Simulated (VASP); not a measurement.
# TaN (Fm-3m) in VASP: further runs, part 2 of 2

VASP 6.6.1. Earlier steps stand in the parts before.

**3. Single point, r2SCAN+U, collinear spin**

File POSCAR:

```
TaN
1.0
    0.0000000000      2.1790013100      2.1790013100
    2.1790013100      0.0000000000      2.1790013100
    2.1790013100      2.1790013100      0.0000000000
Ta N
1 1
Direct
    0.5000000000      0.5000000000      0.5000000000
    0.0000000000      0.0000000000      0.0000000000
```

File INCAR.step1:

```
SYSTEM = TaN
PREC = Accurate
ENCUT = 660
ISMEAR = 0
SIGMA = 0.05
LREAL = .FALSE.
LASPH = .TRUE.
NELM = 200
ISPIN = 2
MAGMOM = 0.07 0.01
LMAXMIX = 4
LDAU = .TRUE.
LDAUTYPE = 2
LDAUL = 2 -1
LDAUU = 4 0
LDAUJ = 0 0
NBANDS = 19
GGA = PE
ALGO = Normal
EDIFF = 1E-5
LWAVE = .TRUE.
LCHARG = .FALSE.
GGA_COMPAT = .FALSE.
```

File INCAR.step2:

```
SYSTEM = TaN
PREC = Accurate
ENCUT = 660
EDIFF = 1E-6
ISMEAR = 0
SIGMA = 0.05
LREAL = .FALSE.
LASPH = .TRUE.
NELM = 200
ALGO = Normal
ISIF = 2
LWAVE = .FALSE.
LCHARG = .TRUE.
ISPIN = 2
MAGMOM = 0.07 0.01
LORBIT = 11
LMAXMIX = 4
LDAU = .TRUE.
LDAUTYPE = 2
LDAUL = 2 -1
LDAUU = 4 0
LDAUJ = 0 0
LDAUPRINT = 1
METAGGA = R2SCAN
LMIXTAU = .TRUE.
LELF = .TRUE.
LVHAR = .TRUE.
NBANDS = 19
ISTART = 1
GGA_COMPAT = .FALSE.
```

File KPOINTS:

```
regular mesh
0
G
  7 7 7
  0 0 0
```

Potentials or basis: VASP PAW PBE potentials, release 64 (Ta_pv, N).

On the command line:

```
> cat potpaw_PBE.64/Ta_pv/POTCAR potpaw_PBE.64/N/POTCAR > POTCAR
> cp INCAR.step1 INCAR
> mpirun -np 1 vasp_std > vasp.out
> cp INCAR.step2 INCAR
> mpirun -np 1 vasp_std > vasp.out
```

OUTCAR:

```text
SYSTEM = TaN
   PREC = Accurate
   ENCUT = 660
   EDIFF = 1E-6
   ISMEAR = 0
   LREAL = .FALSE.
   LASPH = .TRUE.
   NELM = 200
   ISIF = 2
   ISPIN = 2
   LORBIT = 11
   METAGGA = R2SCAN
   ISTART = 1

 ion  position               nearest neighbor table
   1  0.500  0.500  0.500-   2 2.18   2 2.18   2 2.18   2 2.18   2 2.18   2 2.18
   2  0.000  0.000  0.000-   1 2.18   1 2.18   1 2.18   1 2.18   1 2.18   1 2.18

  LATTYP: Found a face centered cubic cell.
 ALAT       =     4.3580026200

  Lattice vectors:

 A1 = (   0.0000000000,   2.1790013100,   2.1790013100)
 A2 = (   2.1790013100,   0.0000000000,   2.1790013100)
 A3 = (   2.1790013100,   2.1790013100,   0.0000000000)

Analysis of symmetry for initial positions (statically):
=====================================================================
 Subroutine PRICEL returns:
 Original cell was already a primitive cell.

 Routine SETGRP: Setting up the symmetry group for a
 face centered cubic supercell.

 Subroutine GETGRP returns: Found 48 space group operations
 (whereof 48 operations were pure point group operations)
 out of a pool of 48 trial point group operations.

The static configuration has the point symmetry O_h .

Analysis of symmetry for dynamics (positions and initial velocities):
=====================================================================
 Subroutine PRICEL returns:
 Original cell was already a primitive cell.

 Routine SETGRP: Setting up the symmetry group for a
 face centered cubic supercell.

 Subroutine GETGRP returns: Found 48 space group operations
 (whereof 48 operations were pure point group operations)
 out of a pool of 48 trial point group operations.

The dynamic configuration has the point symmetry O_h .

Analysis of structural, dynamic, and magnetic symmetry:
=====================================================================
 Subroutine PRICEL returns:
 Original cell was already a primitive cell.

 Routine SETGRP: Setting up the symmetry group for a
 face centered cubic supercell.

 Subroutine GETGRP returns: Found 48 space group operations
[... 182 lines left out ...]
  free energy    TOTEN  =       -55.93293891 eV

  energy without entropy =      -55.93224514  energy(sigma->0) =      -55.93259202

 E-fermi :  10.5047     XC(G=0): -14.6739

 val. band max:       10.3151828087   @ k =  -0.2857   0.1429   0.0000
 cond. band min:      10.5457347668   @ k =   0.2857   0.0000   0.0000
 fundamental gap:      0.2305519580
 Fermi energy:        10.5046979477

 spin component 1

 k-point     1 :       0.0000    0.0000    0.0000
  band No.  band energies     occupation
      1     -27.5553      1.00000
      2     -27.5553      1.00000
      3     -27.5553      1.00000
      4     -10.1281      1.00000
      5       5.9765      1.00000
      6       5.9765      1.00000
[... 416 lines left out ...]
      5       1.8140      1.00000
      6       2.7945      1.00000
[... 11 lines left out ...]
     18      31.0287      0.00000
     19      31.8683      0.00000
 Fermi energy:        10.5046979477

 spin component 2

 k-point     1 :       0.0000    0.0000    0.0000
  band No.  band energies     occupation
      1     -27.5553      1.00000
      2     -27.5553      1.00000
      3     -27.5553      1.00000
      4     -10.1281      1.00000
      5       5.9765      1.00000
      6       5.9765      1.00000
[... 417 lines left out ...]
      6       2.7945      1.00000
[... 11 lines left out ...]
     18      31.0287      0.00000
     19      31.8683      0.00000

------------------------ aborting loop because EDIFF is reached ----------------------------------------

  FORCE on cell =-STRESS in cart. coord.  units (eV):
  Direction    XX          YY          ZZ          XY          YZ          ZX
  --------------------------------------------------------------------------------------
  -------------------------------------------------------------------------------------
  Total        3.2052536      3.2052536      3.2052536      0.0000000      0.0000000      0.0000000
  in kB      248.1821289    248.1821289    248.1821289      0.0000000      0.0000000      0.0000000
  external PRESSURE =     248.1821289 kB  Pullay stress =       0.0000000 kB

 VOLUME and BASIS-vectors are now :
 -----------------------------------------------------------------------------
  energy-cutoff  :      660.00
  volume of cell :       20.69
      direct lattice vectors                 reciprocal lattice vectors
     0.000000000  2.179001310  2.179001310    -0.229462918  0.229462918  0.229462918
     2.179001310  0.000000000  2.179001310     0.229462918 -0.229462918  0.229462918
     2.179001310  2.179001310  0.000000000     0.229462918  0.229462918 -0.229462918

 POSITION                                       TOTAL-FORCE (eV/Angst)
 -----------------------------------------------------------------------------------
      2.17900      2.17900      2.17900         0.000000      0.000000      0.000000
      0.00000      0.00000      0.00000        -0.000000     -0.000000     -0.000000
 -----------------------------------------------------------------------------------
    total drift:                                0.000000      0.000000      0.000000

  FREE ENERGIE OF THE ION-ELECTRON SYSTEM (eV)
  ---------------------------------------------------
  free  energy   TOTEN  =       -55.9329389135 eV

  energy  without entropy=      -55.9322451353  energy(sigma->0) =      -55.93259202

 total charge

# of ion       s       p       d       tot
------------------------------------------
    1        0.300   6.249   2.337   8.886
    2        1.240   2.612   0.000   3.852
--------------------------------------------------
tot          1.540   8.862   2.337  12.739

 magnetization (x)

# of ion       s       p       d       tot
------------------------------------------
    1       -0.000   0.000  -0.000  -0.000
    2       -0.000  -0.000   0.000  -0.000
--------------------------------------------------
tot         -0.000  -0.000  -0.000  -0.000
```

OUTCAR.step1:

```text
SYSTEM = TaN
   PREC = Accurate
   ENCUT = 660
   ISMEAR = 0
   LREAL = .FALSE.
   LASPH = .TRUE.
[... 1121 lines left out ...]
      2.17900      2.17900      2.17900         0.000000      0.000000      0.000000
      0.00000      0.00000      0.00000        -0.000000     -0.000000     -0.000000
 -----------------------------------------------------------------------------------
    total drift:                                0.000000      0.000000      0.000000

  FREE ENERGIE OF THE ION-ELECTRON SYSTEM (eV)
  ---------------------------------------------------
  free  energy   TOTEN  =       -18.1217130637 eV

  energy  without entropy=      -18.1210195255  energy(sigma->0) =      -18.12136629
```

OSZICAR.step1:

```text
N       E                     dE             d eps       ncg     rms          rms(c)
DAV:   1     0.120946312629E+03    0.12095E+03   -0.91910E+03  1520   0.104E+03
DAV:   2    -0.172884739528E+02   -0.13823E+03   -0.12918E+03  1762   0.320E+02
DAV:   3    -0.216674308832E+02   -0.43790E+01   -0.43254E+01  1781   0.491E+01
DAV:   4    -0.216831293673E+02   -0.15698E-01   -0.15694E-01  1777   0.321E+00
DAV:   5    -0.216831625664E+02   -0.33199E-04   -0.33198E-04  1781   0.154E-01    0.252E+01
DAV:   6    -0.182174084280E+02    0.34658E+01   -0.44581E+00  1968   0.233E+01    0.101E+01
DAV:   7    -0.181626899204E+02    0.54719E-01   -0.47092E-01  1622   0.511E+00    0.661E+00
DAV:   8    -0.181280741253E+02    0.34616E-01   -0.10830E-01  1658   0.279E+00    0.149E+00
DAV:   9    -0.181218350467E+02    0.62391E-02   -0.14695E-02  1659   0.103E+00    0.427E-01
DAV:  10    -0.181217422539E+02    0.92793E-04   -0.84010E-04  1664   0.286E-01    0.116E-01
DAV:  11    -0.181217208255E+02    0.21428E-04   -0.61676E-05  1649   0.634E-02    0.284E-02
DAV:  12    -0.181217130637E+02    0.77618E-05   -0.52098E-06   860   0.237E-02
   1 F= -.18121713E+02 E0= -.18121366E+02  d E =-.693538E-03  mag=     0.0002
```

Wall time 1.8 min (1 thread of Intel Xeon 8481C, shared host); peak memory 0.2 GiB.

What came out:

| Quantity | Value |
| --- | --- |
| Free energy | -55.9329 eV |
| Pressure | 24.8 GPa |
| Band gap on the k mesh | zero (filled and empty bands overlap) |
| Net moment | 0.00 μB per cell |
| Valence electrons inside the program's atomic spheres | Ta 8.89; N 3.85 |

Levels at points of the mesh, in eV from the Fermi level:
Spin up:
```csv
k point,band 6,band 7,band 8,band 9,band 10,band 11
"(0.00, 0.00, 0.00)",-4.53,-4.53,-2.24,-2.24,-2.24,0.41
```
Spin down:
```
           k point  band 6  band 7  band 8  band 9  band 10  band 11
(0.00, 0.00, 0.00)   -4.53   -4.53   -2.24   -2.24    -2.24     0.41
```

Eigenvalues of the final occupation matrices:
```
    site  spin  trace               eigenvalues
site 1 d     1   1.19  0.20 0.20 0.26 0.26 0.26
site 1 d     2   1.19  0.20 0.20 0.26 0.26 0.26
```

Caveat: the cell stands under pressure; the PAW data sets were made with another functional, which shifts forces and pressure a little; spin-orbit coupling is left out, which moves the levels of the heavy elements.

The gap in the log of VASP goes by the Fermi energy; the results here count the filled bands.